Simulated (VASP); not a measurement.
# CuAu (R-3m) in VASP: a series of runs

Aim: see how the results for CuAu move with the level of theory and the settings. Levels: PBEsol, RPBE. Tasks: relaxation of cell and atoms.

All numbers are computed with VASP 6.6.1; they aren't measurements. Logs are shortened: lines on timing, memory, paths and dates and some standing lists are left out, and cuts for length are marked.

### 1 The cell of the first run

Symmetry: R-3m, No. 166, trigonal system. Conventional cell: a = 2.886 Å, b = 2.886 Å, c = 12.769 Å, α = 90.00°, β = 90.00°, γ = 120.00°. Within 3.6 Å of Au (site symmetry -3m) lie 6 Cu at 2.70 Å and 6 Au at 2.89 Å. Within 3.6 Å of Cu (site symmetry -3m) lie 6 Au at 2.70 Å and 6 Cu at 2.89 Å.

### 2 Relaxation of cell and atoms, PBEsol

The input, INCAR:

```
SYSTEM = CuAu
PREC = Accurate
ENCUT = 600
EDIFF = 1E-6
ISMEAR = -1
SIGMA = 0.05
LREAL = .False.
LASPH = .True.
NELM = 100
ALGO = Normal
ISIF = 3
LWAVE = .False.
LCHARG = .False.
GGA = PS
IBRION = 2
NSW = 60
EDIFFG = -0.01
```

The input, KPOINTS:

```
regular mesh
0
Gamma
  11 11 11
  0 0 0
```

The input, POSCAR:

```
CuAu
1.0
    1.4430568479      0.8331492596      4.2561707609
   -1.4430568479      0.8331492596      4.2561707609
    0.0000000000     -1.6662985192      4.2561707609
Au Cu
1 1
Direct
    0.0000000000      0.0000000000      0.0000000000
    0.5000000000      0.5000000000      0.5000000000
```

Potentials or basis: VASP PAW PBE potentials, release 64 (Au, Cu).

Run with:

```sh
cat potpaw_PBE.64/Au/POTCAR potpaw_PBE.64/Cu/POTCAR > POTCAR
mpirun -np 1 vasp_std > vasp.out
```

OUTCAR:

```text
SYSTEM = CuAu
   PREC = Accurate
   ENCUT = 600
   EDIFF = 1E-6
   ISMEAR = -1
   LREAL = .False.
   LASPH = .True.
   NELM = 100
   ISIF = 3
   GGA = PS
   IBRION = 2
   NSW = 60
   EDIFFG = -0.01

 ion  position               nearest neighbor table
   1  0.000  0.000  0.000-   2 2.70   2 2.70   2 2.70   2 2.70   2 2.70   2 2.70
   2  0.500  0.500  0.500-   1 2.70   1 2.70   1 2.70   1 2.70   1 2.70   1 2.70

  LATTYP: Found a trigonal (rhomboedric) cell.
 ALAT       =     4.5707264522
 COS(alpha) =     0.8006453295

  Lattice vectors:

 A1 = (   1.4430568479,   0.8331492596,   4.2561707609)
 A2 = (  -1.4430568479,   0.8331492596,   4.2561707609)
 A3 = (   0.0000000000,  -1.6662985192,   4.2561707609)

Analysis of symmetry for initial positions (statically):
=====================================================================
 Subroutine PRICEL returns:
 Original cell was already a primitive cell.

 Routine SETGRP: Setting up the symmetry group for a
 trigonal (rhombohedral) supercell.

 Subroutine GETGRP returns: Found 12 space group operations
 (whereof 12 operations were pure point group operations)
 out of a pool of 12 trial point group operations.

The static configuration has the point symmetry D_3d.

Analysis of symmetry for dynamics (positions and initial velocities):
=====================================================================
 Subroutine PRICEL returns:
 Original cell was already a primitive cell.

 Routine SETGRP: Setting up the symmetry group for a
 trigonal (rhombohedral) supercell.

 Subroutine GETGRP returns: Found 12 space group operations
 (whereof 12 operations were pure point group operations)
 out of a pool of 12 trial point group operations.

The dynamic configuration has the point symmetry D_3d.

 Subroutine INISYM returns: Found 12 space group operations
 (whereof 12 operations are pure point group operations),
 and found     1 'primitive' translations

----------------------------------------------------------------------------------------

                                     Primitive cell

  volume of cell :      30.7027

  direct lattice vectors                    reciprocal lattice vectors
     1.443056848  0.833149260  4.256170761     0.346486696  0.200044187  0.078317660
    -1.443056848  0.833149260  4.256170761    -0.346486696  0.200044187  0.078317660
     0.000000000 -1.666298519  4.256170761     0.000000000 -0.400088375  0.078317660

  length of vectors
[... 120 lines left out ...]

--------------------------------------- Ionic step        1  -------------------------------------------

 number of electron      21.9999997 magnetization

 Free energy of the ion-electron system (eV)
  ---------------------------------------------------
  ext. energy  EPLUGINS =         0.00000000
  ---------------------------------------------------
  free energy    TOTEN  =        -8.15259054 eV

  energy without entropy =       -8.14459882  energy(sigma->0) =       -8.14859468

------------------------ aborting loop because EDIFF is reached ----------------------------------------

  FORCE on cell =-STRESS in cart. coord.  units (eV):
  Direction    XX          YY          ZZ          XY          YZ          ZX
  --------------------------------------------------------------------------------------
  -------------------------------------------------------------------------------------
  Total       -1.6444933     -1.6444933     -1.3223866     -0.0000000     -0.0000000     -0.0000000
  in kB      -85.8155779    -85.8155779    -69.0068913     -0.0000000     -0.0000000     -0.0000000
  external PRESSURE =     -80.2126824 kB  Pullay stress =       0.0000000 kB
[... 89 lines left out ...]
  FREE ENERGIE OF THE ION-ELECTRON SYSTEM (eV)
  ---------------------------------------------------
  free  energy   TOTEN  =        -8.1978805710 eV

  energy  without entropy=       -8.1901409979  energy(sigma->0) =       -8.19401078

[... ionic steps 4 to 8 ...]

--------------------------------------- Ionic step        9  -------------------------------------------

 number of electron      21.9999998 magnetization

------------------------ aborting loop because EDIFF is reached ----------------------------------------
[... 67 lines left out ...]
--------------------------------------- Ionic step       11  -------------------------------------------

 number of electron      21.9999998 magnetization

 Free energy of the ion-electron system (eV)
  ---------------------------------------------------
  ext. energy  EPLUGINS =         0.00000000
  ---------------------------------------------------
  free energy    TOTEN  =        -8.20581221 eV

  energy without entropy =       -8.20150371  energy(sigma->0) =       -8.20365796

 E-fermi :   8.7079     XC(G=0): -12.8491

 val. band max:        8.7004283126   @ k =   0.3636   0.3636   0.0909
 cond. band min:       8.7088579370   @ k =   0.4545   0.4545   0.0909
 fundamental gap:      0.0084296244
 Fermi energy:         8.7078749350

 k-point     1 :       0.0000    0.0000    0.0000
  band No.  band energies     occupation
      1      -1.3547      2.00000
      2       1.7261      2.00000
      3       3.6403      2.00000
      4       3.6403      2.00000
      5       4.9173      2.00000
      6       4.9173      2.00000
      7       5.7028      2.00000
      8       6.3748      2.00000
      9       6.3748      2.00000
     10       7.0418      2.00000
     11       7.0418      2.00000
     12       8.0079      2.00000
     13      12.9749      0.00000
     14      23.4811      0.00000
[... 401 lines left out ...]
      2       2.8036      2.00000
      3       3.1413      2.00000
      4       3.1664      2.00000
      5       4.4412      2.00000
      6       5.6250      2.00000
      7       5.7555      2.00000
      8       6.1212      2.00000
      9       6.1322      2.00000
     10       6.9172      2.00000
     11       7.0013      2.00000
     12      13.2135      0.00000
     13      13.8160      0.00000
     14      17.4623      0.00000
     15      18.7103      0.00000

 [... further k-points ...]

------------------------ aborting loop because EDIFF is reached ----------------------------------------

  FORCE on cell =-STRESS in cart. coord.  units (eV):
  Direction    XX          YY          ZZ          XY          YZ          ZX
  --------------------------------------------------------------------------------------
  -------------------------------------------------------------------------------------
  Total        0.0048849      0.0048849     -0.0014758      0.0000000      0.0000000     -0.0000000
  in kB        0.2700525      0.2700525     -0.0815837      0.0000000      0.0000000     -0.0000000
  external PRESSURE =       0.1528404 kB  Pullay stress =       0.0000000 kB
[... 17 lines left out ...]
  FREE ENERGIE OF THE ION-ELECTRON SYSTEM (eV)
  ---------------------------------------------------
  free  energy   TOTEN  =        -8.2058122098 eV

  energy  without entropy=       -8.2015037073  energy(sigma->0) =       -8.20365796

 reached required accuracy - stopping structural energy minimisation
```

CONTCAR:

```text
CuAu
   1.00000000000000
     1.3964735409727442    0.8062543748049452    4.2900774168668150
    -1.3964735409727442    0.8062543748049452    4.2900774168668150
    -0.0000000000000000   -1.6125087496098902    4.2900774168668150
  Au              Cu
     1     1
Direct
     0.0000000000000000    0.0000000000000000    0.0000000000000000
     0.5000000000000000    0.5000000000000000    0.5000000000000000

  0.00000000E+00  0.00000000E+00  0.00000000E+00
  0.00000000E+00  0.00000000E+00  0.00000000E+00
```

It took 16 min on 1 thread of Intel Xeon Platinum 8259CL at 2.50GHz (Skylake/Cascade Lake), shared host; peak memory 0.35 GiB.

What came out:

```yaml
Free_energy: -8.2058 eV
Relaxed_volume: 14.49 Å³/atom
Relaxed_cell: a = 4.583 Å, b = 4.583 Å, c = 4.583 Å, α = 35.48°, β = 35.48°, γ = 35.48°
Space_group_after_relaxing_to_0.1_Å: R-3m (No. 166)
Energy_gained_by_relaxing: 26.6 meV/atom
Ionic_steps: 11
Pressure_after_relaxing: 0.0 GPa
Band_gap_on_the_k_mesh: zero (bands 11 and 12 overlap by 4.38 eV)
```

The path:
| step | energy change (eV) | largest force (eV/Å) | pressure (GPa) | volume (Å³) |
| --- | --- | --- | --- | --- |
| 1 | 0.0000 | 0.0000 | -8.02 | 30.70 |
| 2 | 0.0050 | 0.0000 | 10.54 | 27.41 |
| 3 | -0.0453 | 0.0000 | -0.14 | 29.04 |
| 4 | -0.0453 | 0.0000 | 0.10 | 28.99 |
| 5 | -0.0489 | 0.0000 | 0.05 | 28.97 |
| 6 | -0.0523 | 0.0000 | 0.77 | 28.87 |
| 7 | -0.0530 | 0.0000 | 0.59 | 28.91 |
| 8 | -0.0531 | 0.0000 | 0.48 | 28.90 |
| 9 | -0.0531 | 0.0000 | 0.57 | 28.90 |
| 10 | -0.0526 | 0.0000 | -0.92 | 29.17 |
| 11 | -0.0532 | 0.0000 | 0.02 | 28.98 |

Final structure:
```
CELL_PARAMETERS angstrom
1.39647 0.80625 4.29008
-1.39647 0.80625 4.29008
0.00000 -1.61251 4.29008
ATOMIC_POSITIONS crystal
Au 0.00000 0.00000 0.00000
Cu 0.50000 0.50000 0.50000
```

Levels at points of the mesh, in eV from the Fermi level:
| k point | band 9 | band 10 | band 11 | band 12 | band 13 | band 14 |
| --- | --- | --- | --- | --- | --- | --- |
| (0.00, 0.00, 0.00) | -2.33 | -1.67 | -1.67 | -0.70 | 4.27 | 14.77 |

Caveat: the PAW data sets were made with another functional, which shifts forces and pressure a little; spin-orbit coupling is left out, which moves the levels of the heavy elements.

### 3 Relaxation of cell and atoms, RPBE

The input, INCAR:

```
  PREC = Accurate
  ENCUT = 600
  EDIFF = 1E-6
  ISMEAR = -1
  SIGMA = 0.05
  LREAL = F
  LASPH = T
  NELM = 80
  ALGO = Fast
  ISIF = 3
  LWAVE = F
  LCHARG = F
  GGA = RP
  IBRION = 2
  NSW = 60
  EDIFFG = -0.01
```

The input, KPOINTS:

```
Automatic mesh
0
Gamma
  11 11 11
```

POSCAR is that of step 2.

Potentials or basis: VASP PAW PBE potentials, release 64 (Au, Cu).

Run with:

```sh
cat potpaw_PBE.64/Au/POTCAR potpaw_PBE.64/Cu/POTCAR > POTCAR
mpirun -np 1 vasp_std > vasp.out
```

Wall time 21 min (1 thread of Intel Xeon Platinum 8259CL at 2.50GHz (Skylake/Cascade Lake), shared host); peak memory 0.34 GiB.

The run converged. Its results:

```yaml
Free_energy: -5.8864 eV
Relaxed_volume: 15.78 Å³/atom
Relaxed_cell: a = 4.725 Å, b = 4.725 Å, c = 4.725 Å, α = 35.36°, β = 35.36°, γ = 35.36°
Space_group_after_relaxing_to_0.1_Å: R-3m (No. 166)
Energy_gained_by_relaxing: 9.1 meV/atom
Ionic_steps: 10
Pressure_after_relaxing: 0.0 GPa
Band_gap_on_the_k_mesh: zero (bands 11 and 12 overlap by 4.20 eV)
```

Step by step:
| step | energy change (eV) | largest force (eV/Å) | pressure (GPa) | volume (Å³) |
| --- | --- | --- | --- | --- |
| 1 | 0.0000 | 0.0000 | 3.92 | 30.70 |
| 2 | -0.0060 | 0.0000 | -2.60 | 32.40 |
| 3 | -0.0121 | 0.0000 | 0.09 | 31.66 |
| 4 | -0.0121 | 0.0000 | -0.35 | 31.74 |
| 5 | -0.0121 | 0.0000 | -0.81 | 31.72 |
| 6 | -0.0121 | 0.0000 | -0.39 | 31.68 |
| 7 | -0.0141 | 0.0000 | -0.22 | 31.66 |
| 8 | -0.0180 | 0.0000 | -0.13 | 31.58 |
| 9 | -0.0181 | 0.0000 | -0.11 | 31.56 |
| 10 | -0.0181 | 0.0000 | 0.03 | 31.57 |

Final structure:
```
Au Cu
1.0
     1.43499    0.82849    4.42527
    -1.43499    0.82849    4.42527
     0.00000   -1.65698    4.42527
Au Cu
1 1
Cartesian
  0.0000 0.0000 0.0000
  0.0000 0.0000 6.6379
```

Levels at points of the mesh, in eV from the Fermi level:
```tsv
k point	band 7	band 8	band 9	band 10	band 11	band 12	band 13	band 14	band 15
(0.00, 0.00, 0.00)	-2.76	-2.18	-2.18	-1.62	-1.62	-0.40	3.75	14.77	16.48
```

Caveat: the PAW data sets were made with another functional, which shifts forces and pressure a little; spin-orbit coupling is left out, which moves the levels of the heavy elements.

The gap in the log of VASP goes by the Fermi energy; the results here count the filled bands.